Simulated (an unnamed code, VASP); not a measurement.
**One calculation of AgBr, two programs**

```xyz
2
Lattice="0.0000 2.8116 2.8116 2.8116 0.0000 2.8116 2.8116 2.8116 0.0000" Properties=species:S:1:pos:R:3 pbc="T T T"
Ag    0.0000    0.0000    0.0000
Br    2.8116    2.8116    2.8116
```

Change from the starting cell: volume scaled by 0.94.

Alike in both runs: task single point; functional LDA; k mesh 6 × 6 × 6; non-collinear spin, spin-orbit coupling; Hubbard terms Ag d U = 1.0 eV.

|  | VASP | unnamed code |
| --- | --- | --- |
| version | VASP 6.6.1 | unnamed code |
| potentials or method | VASP PAW LDA potentials, release 64 (Ag, Br), cutoff 500 eV | all-electron LAPW, relativistic spinors |
| occupations | methfessel-paxton of order 1, width 0.01 eV | cold, width 0.01 eV |

|  | VASP | unnamed code | unnamed code less VASP |
| --- | --- | --- | --- |
| pressure (GPa) | -1.2 | -1.0 | +0.24 |
| net moment per atom (μB) | 0.00 | 0.00 | 0.000 |

LDA's correlation is that of Perdew and Zunger in VASP and of Perdew and Wang (1992) in the unnamed code. The programs project onto different local orbitals, so the same U acts differently, and such runs can settle in different states. The unnamed code ran all-electron here, and VASP with PAW potentials.

Noted on the unnamed code's run: U is the effective U less J, on atomic orbitals that reach past the spheres.

How long it took:

|  | VASP | unnamed code |
| --- | --- | --- |
| wall time | not given | 23 s |
| run on | 1 core | 1 thread |
| processor | Intel Xeon Platinum 8375C (Ice Lake) | Intel Xeon 6975P-C (Granite Rapids) |
| launch command | `mpirun -np 1 vasp_ncl > vasp.out` | `dft run input.yaml --threads 1 --pin off --max-ram 2560MiB --backend cpu --events-out ev --progress --plain --runs-dir out` |

Each run was timed once on a host shared with other jobs, which can slow it. A run may also have computed things that aren't shown. The unnamed code was a development build. These times show the scale of the cost.
